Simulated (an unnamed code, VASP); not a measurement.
**One calculation of Cd, two programs**

Contents of INCAR:

```
PREC = Accurate
ENCUT = 520
EDIFF = 1E-8
ISMEAR = -1
SIGMA = 0.05
LREAL = F
LASPH = T
NELM = 80
ALGO = Normal
ISIF = 2
LWAVE = F
LCHARG = F
GGA = PS
LEFG = T
NBANDS = 19
```

Contents of KPOINTS:

```
Automatic mesh
0
Gamma
  14 14 7
```

Contents of POSCAR:

```
Cd
1.0
    2.9588794728      0.0000000000      0.0000000000
   -1.4794397363      2.5624647901      0.0000000000
    0.0000000000      0.0000000000      5.5799465150
Cd
2
Direct
    0.3333333333      0.6666666667      0.2500000000
    0.6666666667      0.3333333333      0.7500000000
```

Input for the unnamed code:

```yaml
crystal:
  lattice:
    - [2.9588794728, 0.0, 0.0]
    - [-1.4794397363, 2.5624647901, 0.0]
    - [0.0, 0.0, 5.579946515]
  atoms:
    - { symbol: Cd, position: [0.3333333333, 0.6666666667, 0.25] }
    - { symbol: Cd, position: [0.6666666667, 0.3333333333, 0.75] }
kpoints:
  mp_grid: { grid: [14, 14, 7] }
scf:
  occupations: { method: fermi_dirac, width: 0.05 }
hamiltonian:
  xc: pbesol
  pseudopotentials: { kind: paw }
output:
  forces: true
  stress: true
  eigenvalues: true
  efg: { contact_densities: true }
```

Change from the starting cell: volume scaled by 0.98, PAW files.

Alike in both runs: task electric field gradients; functional PBEsol; k mesh 14 × 14 × 7; occupations fermi-dirac, width 0.05 eV; no spin polarisation.

|  | VASP | unnamed code |
| --- | --- | --- |
| version | VASP 6.6.1 | unnamed code |
| potentials or method | VASP PAW PBE potentials, release 64 (Cd) | PAW with the unnamed code's default frozen-core files, scalar-relativistic |
| plane-wave cutoff (eV) | 520 | 420 |
| valence electrons in the cell | 24 | 40 |

```tsv
	VASP	unnamed code	unnamed code less VASP
pressure (GPa)	0.1	-0.3	-0.37
traceless stress, the component that is largest in VASP (GPa)	-0.70	-0.53	+0.166
size of Vzz on the site where it differs most (V/Å²)	84.7	77.4	-7.29
```

VASP's potentials were made for PBE, not for PBEsol. The functional is the same, so the differences come from potentials, cutoffs and numerics. VASP's potentials hold 24 valence electrons a cell and the unnamed code's 40, so a difference there can come from the potentials and not from the codes.

Cost of the runs:

|  | unnamed code | VASP |
| --- | --- | --- |
| wall time | 2.4 s | not given |
| run on | 1 thread | 1 core |
| processor | Intel Xeon 6975P-C (Granite Rapids) | AMD EPYC 9R14 (Zen 4) |
| launch command | `dft run input.yaml --threads 1 --pin off --max-ram 3072MiB --backend cpu --events-out ev --progress --plain --runs-dir out` | `mpirun -np 1 vasp_std > vasp.out` |

Each run was timed once on a shared host, so it is rough. A run may also have computed things that aren't shown. The unnamed code was a development build. These times show the scale of the cost.
